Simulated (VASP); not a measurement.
# In2Se (fluorite type) (Fm-3m) in VASP: a series of runs, part 2 of 2

VASP 6.6.1. Earlier steps stand in the parts before.

## 3. Relaxation of cell and atoms, PBE

This run uses another cell than the first one, of 19.75 Å³/atom.

The input, INCAR:

```
SYSTEM = In2Se
ALGO = Normal
EDIFF = 1E-6
EDIFFG = -0.005
ENCUT = 600
GGA = PE
IBRION = 2
ISIF = 3
ISMEAR = -1
LASPH = .True.
LCHARG = .False.
LREAL = .False.
LWAVE = .False.
NELM = 100
NSW = 100
PREC = Accurate
SIGMA = 0.05
```

The input, KPOINTS:

```
k-points
0
Gamma
  11 11 11
  0 0 0
```

The input, POSCAR:

```
In2Se
1.0
    0.0000000000      3.0941622007      3.0941622007
    3.0941622007      0.0000000000      3.0941622007
    3.0941622007      3.0941622007      0.0000000000
Se In
1 2
Direct
    0.0000000000      0.0000000000      0.0000000000
    0.2500000000      0.2500000000      0.2500000000
    0.7500000000      0.7500000000      0.7500000000
```

Potentials or basis: VASP PAW PBE potentials, release 64 (Se, In_d).

Run with:

```sh
cat potpaw_PBE.64/Se/POTCAR potpaw_PBE.64/In_d/POTCAR > POTCAR
mpirun -np 1 vasp_std > vasp.out
```

OUTCAR:

```text
SYSTEM = In2Se
   EDIFF = 1E-6
   EDIFFG = -0.005
   ENCUT = 600
   GGA = PE
   IBRION = 2
   ISIF = 3
   ISMEAR = -1
   LASPH = .True.
   LREAL = .False.
   NELM = 100
   NSW = 100
   PREC = Accurate

 ion  position               nearest neighbor table
   1  0.000  0.000  0.000-   3 2.68   3 2.68   3 2.68   2 2.68   3 2.68   2 2.68   2 2.68   2 2.68

   2  0.250  0.250  0.250-   1 2.68   1 2.68   1 2.68   1 2.68   3 3.09   3 3.09   3 3.09   3 3.09
                             3 3.09   3 3.09
   3  0.750  0.750  0.750-   1 2.68   1 2.68   1 2.68   1 2.68   2 3.09   2 3.09   2 3.09   2 3.09
                             2 3.09   2 3.09

  LATTYP: Found a face centered cubic cell.
 ALAT       =     6.1883244014

  Lattice vectors:

 A1 = (   0.0000000000,   3.0941622007,   3.0941622007)
 A2 = (   3.0941622007,   0.0000000000,   3.0941622007)
 A3 = (   3.0941622007,   3.0941622007,   0.0000000000)

Analysis of symmetry for initial positions (statically):
=====================================================================
 Subroutine PRICEL returns:
 Original cell was already a primitive cell.

 Routine SETGRP: Setting up the symmetry group for a
 face centered cubic supercell.

 Subroutine GETGRP returns: Found 48 space group operations
 (whereof 48 operations were pure point group operations)
 out of a pool of 48 trial point group operations.

The static configuration has the point symmetry O_h .

Analysis of symmetry for dynamics (positions and initial velocities):
=====================================================================
 Subroutine PRICEL returns:
 Original cell was already a primitive cell.

 Routine SETGRP: Setting up the symmetry group for a
 face centered cubic supercell.

 Subroutine GETGRP returns: Found 48 space group operations
 (whereof 48 operations were pure point group operations)
 out of a pool of 48 trial point group operations.

The dynamic configuration has the point symmetry O_h .

 Subroutine INISYM returns: Found 48 space group operations
 (whereof 48 operations are pure point group operations),
 and found     1 'primitive' translations

----------------------------------------------------------------------------------------

                                     Primitive cell

  volume of cell :      59.2460

  direct lattice vectors                    reciprocal lattice vectors
     0.000000000  3.094162201  3.094162201    -0.161594631  0.161594631  0.161594631
     3.094162201  0.000000000  3.094162201     0.161594631 -0.161594631  0.161594631
     3.094162201  3.094162201  0.000000000     0.161594631  0.161594631 -0.161594631

  length of vectors
     4.375806148  4.375806148  4.375806148     0.279890112  0.279890112  0.279890112

  position of ions in fractional coordinates (direct lattice)
     0.000000000  0.000000000  0.000000000
     0.250000000  0.250000000  0.250000000
     0.750000000  0.750000000  0.750000000

  ion indices of the primitive-cell ions
   primitive index   ion index
                 1           1
                 2           2
                 3           3

----------------------------------------------------------------------------------------

 KPOINTS: k-points

Automatic generation of k-mesh.
 Grid dimensions read from file:
 generate k-points for:   11   11   11

 Generating k-lattice:

  Cartesian coordinates                     Fractional coordinates (reciprocal lattice)
    -0.014690421  0.014690421  0.014690421     0.090909091  0.000000000  0.000000000
     0.014690421 -0.014690421  0.014690421     0.000000000  0.090909091  0.000000000
     0.014690421  0.014690421 -0.014690421     0.000000000  0.000000000  0.090909091

  Length of vectors
     0.025444556  0.025444556  0.025444556

  Shift w.r.t. Gamma in fractional coordinates (k-lattice)
     0.000000000  0.000000000  0.000000000

 Subroutine IBZKPT returns following result:
 ===========================================

 Found     56 irreducible k-points:

 Following reciprocal coordinates:
            Coordinates               Weight
  0.000000  0.000000  0.000000      1.000000
  0.090909  0.000000  0.000000      8.000000
  0.181818  0.000000  0.000000      8.000000
  0.272727  0.000000  0.000000      8.000000
  0.363636  0.000000  0.000000      8.000000
  0.454545  0.000000  0.000000      8.000000
[... 16 lines left out ...]
 -0.272727  0.181818  0.000000     24.000000
 -0.181818  0.181818  0.000000     12.000000
 [... further k-points ...]
   k-points           NKPTS =     56   k-points in BZ     NKDIM =     56   number of bands    NBANDS=     20
   number of dos      NEDOS =    301   number of ions     NIONS =      3
   total plane-waves  NPLWV =  46656
   dimension x,y,z NGX =    36 NGY =   36 NGZ =   36
   dimension x,y,z NGXF=    72 NGYF=   72 NGZF=   72
   ions per type =               1   2
   NGX,Y,Z   is equivalent  to a cutoff of  13.68, 13.68, 13.68 a.u.
   NGXF,Y,Z  is equivalent  to a cutoff of  27.35, 27.35, 27.35 a.u.
 SYSTEM =  In2Se
   PREC   = accura    normal or accurate (medium, high low for compatibility)
   ISTART =      0    job   : 0-new  1-cont  2-samecut
   ICHARG =      2    charge: 1-file 2-atom 10-const
   ISPIN  =      1    spin polarized calculation?
   LNONCOLLINEAR =      F non collinear calculations
   LSORBIT =      F    spin-orbit coupling
   LASPH  =      T    aspherical Exc in radial PAW
   ENCUT  =  600.0 eV  44.10 Ry    6.64 a.u.   8.74  8.74  8.74*2*pi/ulx,y,z
   NELM   =    100;   NELMIN=  2; NELMDL= -5     # of ELM steps
   EDIFF  = 0.1E-05   stopping-criterion for ELM
   LREAL  =      F    real-space projection
   EDIFFG = -.5E-02   stopping-criterion for IOM
   NSW    =    100    number of steps for IOM
   IBRION =      2    ionic relax: 0-MD 1-quasi-New 2-CG
   NFREE  =      1    steps in history (QN), initial steepest desc. (CG)
   ISIF   =      3    stress and relaxation
   ISYM   =      2    0-nonsym 1-usesym 2-fastsym
   POTIM  = 0.5000    time-step for ionic-motion
   TEBEG  =    0.0;   TEEND  =   0.0 temperature during run
   PSTRESS=    0.0 pullay stress
   NELECT =      32.0000    total number of electrons
   NUPDOWN=      -1.0000    fix difference up-down
   EMIN   =  10.00;   EMAX   =-10.00  energy-range for DOS
   EFERMI =   0.00;   METHOD = LEGACY
   ISMEAR =    -1;   SIGMA  =   0.05  broadening in eV -4-tet -1-fermi 0-gaus
   EFERMI_NEDOS =   21; number of points for ismear=-14 and -15
   IALGO  =     38    algorithm
   IMIX   =      4    mixing-type and parameters
     AMIX     =   0.40;   BMIX     =  1.00
     AMIX_MAG =   1.60;   BMIX_MAG =  1.00
  volume/ion in A,a.u.               =      19.75       133.27
  Fermi-wavevector in a.u.,A,eV,Ry     =   1.333230  2.519439 24.184387  1.777502
  Thomas-Fermi vector in A             =   2.462104
   LORBIT       =      0    0 simple, 1 ext, 2 COOP (PROOUT), +10 PAW based schemes
   GGA     = PE    functional components
   LHFCALC =     F    Hartree Fock is set to
   AEXX    =    0.0000 exact exchange contribution
   IVDW    =     0    specifies the selected vdW correction
   LEPSILON=     F    determine dielectric tensor
   LRPA    =     F    only Hartree local field effects (RPA)
 conjugate gradient relaxation of ions
 non-spin polarized calculation
  energy-cutoff  :      600.00
  volume of cell :       59.25
 maximum number of plane-waves:      2004
   NGX = 17   NGY = 17   NGZ = 17

--------------------------------------- Ionic step        1  -------------------------------------------

 number of electron      31.9999994 magnetization

 Free energy of the ion-electron system (eV)
  ---------------------------------------------------
  ext. energy  EPLUGINS =         0.00000000
  ---------------------------------------------------
  free energy    TOTEN  =        -5.90199859 eV

  energy without entropy =       -5.88896338  energy(sigma->0) =       -5.89548099

 E-fermi :  10.3366     XC(G=0): -11.1494

 val. band max:       10.2697770307   @ k =  -0.2727   0.3636   0.0909
 cond. band min:      10.3458902681   @ k =   0.1818   0.0909   0.0000
 fundamental gap:      0.0761132374
 Fermi energy:        10.3365863171

 k-point     1 :       0.0000    0.0000    0.0000
  band No.  band energies     occupation
      1      -6.4717      2.00000
      2      -5.5049      2.00000
      3      -5.5049      2.00000
      4      -5.4503      2.00000
      5      -5.4503      2.00000
      6      -5.4503      2.00000
[... 647 lines left out ...]
  FREE ENERGIE OF THE ION-ELECTRON SYSTEM (eV)
  ---------------------------------------------------
  free  energy   TOTEN  =        -8.9966714853 eV

  energy  without entropy=       -8.9940103348  energy(sigma->0) =       -8.99534091

[... ionic steps 4 to 21 ...]

--------------------------------------- Ionic step       22  -------------------------------------------

 number of electron      32.0000017 magnetization

------------------------ aborting loop because EDIFF is reached ----------------------------------------
[... 69 lines left out ...]
--------------------------------------- Ionic step       24  -------------------------------------------

 number of electron      32.0000015 magnetization

 Free energy of the ion-electron system (eV)
  ---------------------------------------------------
  ext. energy  EPLUGINS =         0.00000000
  ---------------------------------------------------
  free energy    TOTEN  =        -9.00869477 eV

  energy without entropy =       -9.00632432  energy(sigma->0) =       -9.00750954

 E-fermi :   4.2519     XC(G=0):  -8.5899

 val. band max:        4.0939029669   @ k =  -0.4545   0.0909   0.0000
 cond. band min:       4.3089201305   @ k =  -0.3636   0.4545   0.0909
 fundamental gap:      0.2150171636
 Fermi energy:         4.2519047745

 k-point     1 :       0.0000    0.0000    0.0000
  band No.  band energies     occupation
      1     -10.4533      2.00000
      2     -10.4533      2.00000
      3     -10.4046      2.00000
      4     -10.4046      2.00000
      5     -10.4046      2.00000
      6     -10.3043      2.00000
[... 573 lines left out ...]
  FREE ENERGIE OF THE ION-ELECTRON SYSTEM (eV)
  ---------------------------------------------------
  free  energy   TOTEN  =        -9.0086947712 eV

  energy  without entropy=       -9.0063243163  energy(sigma->0) =       -9.00750954

 reached required accuracy - stopping structural energy minimisation
```

OSZICAR:

```text
N       E                     dE             d eps       ncg     rms          rms(c)
DAV:   1     0.275012427361E+03    0.27501E+03   -0.17476E+04  2248   0.244E+03
[... 146 lines left out ...]
DAV:   1    -0.901008032241E+01   -0.14130E-02   -0.36374E-02  2548   0.314E+00    0.212E-01
DAV:   2    -0.900887909302E+01    0.12012E-02   -0.27204E-03  2532   0.892E-01    0.782E-02
DAV:   3    -0.900871126915E+01    0.16782E-03   -0.69883E-04  2872   0.419E-01    0.240E-02
DAV:   4    -0.900870125252E+01    0.10017E-04   -0.21028E-05  2424   0.376E-02    0.124E-02
DAV:   5    -0.900869697529E+01    0.42772E-05   -0.24868E-06  1956   0.144E-02    0.689E-03
DAV:   6    -0.900869475445E+01    0.22208E-05   -0.10213E-06  1504   0.960E-03    0.754E-04
DAV:   7    -0.900869477125E+01   -0.16799E-07   -0.15998E-07  1148   0.484E-03
  24 F= -.90086948E+01 E0= -.90075095E+01  d E =-.114895E-03
```

CONTCAR:

```text
In2Se
   1.00000000000000
     0.0000000000000000    3.6913374672109809    3.6913374672109809
     3.6913374672109809    0.0000000000000000    3.6913374672109809
     3.6913374672109809    3.6913374672109809   -0.0000000000000000
  Se              In
     1     2
Direct
     0.0000000000000000    0.0000000000000000    0.0000000000000000
     0.2500000000000000    0.2500000000000000    0.2500000000000000
     0.7500000000000000    0.7500000000000000    0.7500000000000000

  0.00000000E+00  0.00000000E+00  0.00000000E+00
  0.00000000E+00  0.00000000E+00  0.00000000E+00
  0.00000000E+00  0.00000000E+00  0.00000000E+00
```

Run time: 7.8 min. Hardware: 1 thread of Intel Xeon Platinum 8259CL at 2.50GHz (Skylake/Cascade Lake), shared host; peak memory 0.26 GiB.

What came out:

```yaml
Free_energy: -9.0087 eV
Relaxed_volume: 33.53 Å³/atom
Relaxed_cell: a = 5.220 Å, b = 5.220 Å, c = 5.220 Å, α = 60.00°, β = 60.00°, γ = 60.00°
Space_group_after_relaxing_to_0.1_Å: Fm-3m (No. 225)
Energy_gained_by_relaxing: 1035.6 meV/atom
Ionic_steps: 24
Pressure_after_relaxing: 0.0 GPa
Band_gap_on_the_k_mesh: zero (bands 16 and 17 overlap by 0.02 eV)
```

The path:
```csv
step,energy change (eV),largest force (eV/Å),pressure (GPa),volume (Å³)
1,0.0000,0.0000,39.45,59.25
2,-3.0352,0.0000,-1.89,111.49
3,-3.0947,0.0000,1.01,96.64
4,-3.1064,0.0000,-0.13,101.18
5,-3.1066,0.0000,0.07,100.19
6,-3.1066,0.0000,0.10,100.19
7,-3.1066,0.0000,0.10,100.19
8,-3.1066,0.0000,0.09,100.19
9,-3.1066,0.0000,0.09,100.19
10,-3.1066,0.0000,0.09,100.19
11,-3.1066,0.0000,0.09,100.19
12,-3.1066,0.0000,0.09,100.19
13,-3.1066,0.0000,0.09,100.19
14,-3.1066,0.0000,0.09,100.19
15,-3.1066,0.0000,0.09,100.19
16,-3.1066,0.0000,0.10,100.19
17,-3.1066,0.0000,0.10,100.19
18,-3.1066,0.0000,0.10,100.20
19,-3.1066,0.0000,0.12,100.20
20,-3.1066,0.0000,0.08,100.21
21,-3.1066,0.0000,0.08,100.24
22,-3.1066,0.0000,0.06,100.29
23,-3.1067,0.0000,0.04,100.39
24,-3.1067,0.0000,0.00,100.60
```

Final structure:
```
CELL_PARAMETERS angstrom
0.00000 3.69134 3.69134
3.69134 0.00000 3.69134
3.69134 3.69134 0.00000
ATOMIC_POSITIONS crystal
Se 0.00000 0.00000 0.00000
In 0.25000 0.25000 0.25000
In 0.75000 0.75000 0.75000
```

Caveat: the volume moved by over 15 % at a fixed basis, so the end points are rough; spin-orbit coupling is left out, which moves the levels of the heavy elements.

The gap in the log of VASP goes by the Fermi energy; the results here count the filled bands.